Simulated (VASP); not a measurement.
ZnSe: single point with PBE+D3(BJ)

ZnSe, a slab with vacuum:

```
CELL_PARAMETERS angstrom
4.06540 0.00000 0.00000
-2.03270 3.52074 0.00000
0.00000 0.00000 18.01250
ATOMIC_POSITIONS crystal
Zn 0.33333 0.66667 0.26405
Zn 0.66667 0.33333 0.53088
Se 0.66667 0.33333 0.24983
Se 0.00000 0.00000 0.51666
```

```json
{
  "Program": "VASP 6.6.1",
  "Task": "single point",
  "Functional": "PBE",
  "Dispersion": "D3(BJ)",
  "Potentials or basis": "VASP PAW PBE potentials, release 64 (Zn, Se)",
  "Cutoff": "400 eV",
  "k mesh": "9 × 9 × 1",
  "Occupations": "gaussian, width 0.05 eV",
  "Spin": "no spin polarisation",
  "Dipole correction": "yes",
  "Further INCAR settings": "ALGO = Normal; EDIFF = 1e-06; NBANDS = 26; NELMDL = -8"
}
```

```
Largest force              : 0.059 eV/Å
Band gap on the k mesh     : 1.37 eV, direct
Dispersion energy per atom : -0.164 eV
```

Forces in eV/Å, atoms in the order of the input:
```
Zn   0.000  0.000  0.058
Zn   0.000  0.000 -0.036
Se   0.000  0.000  0.037
Se   0.000  0.000 -0.059
```

Levels at points of the mesh, in eV from the valence-band top:
```
           k point  band 15  band 16  band 17  band 18  band 19  band 20  band 21  band 22
(0.00, 0.00, 0.00)    -0.51    -0.51     0.00     0.00     1.37     1.92     4.49     5.55
```

Run time: 65 s on 1 thread of Intel(R) Xeon(R) 6975P-C (Granite Rapids) (shared host), peak memory 0.32 GiB.
